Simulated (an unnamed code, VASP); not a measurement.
# Gd in VASP and in the unnamed code

Contents of INCAR:

```
ALGO     = Normal         # electronic algorithm
EDIFF    = 1E-6           # SCF threshold, eV
ENCUT    = 600            # plane-wave cutoff, eV
GGA      = PE             # functional
GGA_COMPAT= False        
ISIF     = 2              # what is computed and relaxed
ISMEAR   = 0              # smearing method
ISPIN    = 2              # spin polarisation
LASPH    = True           # aspherical terms in the spheres
LCHARG   = False          # write CHGCAR
LMAXMIX  = 6              # l up to which the mixer works
LORBIT   = 11             # projections on sites
LREAL    = False          # projectors in reciprocal space
LWAVE    = False          # write WAVECAR
MAGMOM   = 8.13 8.13      # initial moments
NBANDS   = 29             # bands
NELM     = 200            # most SCF steps
PREC     = Accurate       # precision mode
SIGMA    = 0.1            # smearing width, eV
```

KPOINTS

```
k-points
0
Gamma
  6 6 4
```

File POSCAR:

```
Gd
1.0
    3.6360000000      0.0000000000      0.0000000000
   -1.8180000000      3.1488683680      0.0000000000
    0.0000000000      0.0000000000      5.7826000000
Gd
2
Direct
    0.3333333330      0.6666666670      0.2500000000
    0.6666666670      0.3333333330      0.7500000000
```

Input for the unnamed code:

```yaml
crystal:
  lattice:
    - [3.636, 0.0, 0.0]
    - [-1.818, 3.148868368, 0.0]
    - [0.0, 0.0, 5.7826]
  atoms:
    - { symbol: Gd, position: [0.333333333, 0.666666667, 0.25], spin: 8.13 }
    - { symbol: Gd, position: [0.666666667, 0.333333333, 0.75], spin: 8.13 }
basis:
  ecutwfc: 420
kpoints:
  mp_grid: { grid: [6, 6, 4] }
hamiltonian:
  xc: pbe
  pseudopotentials: { kind: paw }
scf:
  occupations: { method: gaussian, width: 0.1 }
output:
  forces: true
  stress: true
  eigenvalues: true
  populations: true
magnetization:
  spin_polarized: true
```

Alike in both runs: task single point; functional PBE; k mesh 6 × 6 × 4; occupations gaussian, width 0.1 eV; collinear spin.

```csv
,VASP,unnamed code
version,VASP 6.6.1,unnamed code
potentials or method,"VASP PAW PBE potentials, release 64 (Gd)","scalar-relativistic, plane waves, PAW"
plane-wave cutoff (eV),600,420
valence electrons in the cell,36,36
```

```tsv
	VASP	unnamed code	unnamed code less VASP
gap on the k mesh at the Fermi level (eV)	none	none	-
pressure (GPa)	0.5	0.5	+0.01
traceless stress, the component that is largest in VASP (GPa)	0.22	0.24	+0.024
net moment per atom (μB)	7.70	7.70	-0.001
size of the moment on the site where the two differ most (μB)	7.02	7.39	+0.374
```

Site moments also hang on the region over which each program counts them. A gap of «none» marks a metal or a gap that the smearing closes. With one functional, cell and mesh, what is left measures potentials, basis and numerics. The unnamed code's warnings: given moment on shells.

Spin-orbit coupling is off throughout.

Time and hardware:

- unnamed code: 7.9 s of wall time on 1 thread of an Arm Neoverse V2, started by `dft run input.yaml --threads 1 --pin off --max-ram 3072MiB --backend cpu --events-out ev --progress --plain --runs-dir out`.

Each run was timed once on a host shared with other jobs, which can slow it. A run may also have computed things that aren't shown. The unnamed code was a development build. These times show the scale of the cost.
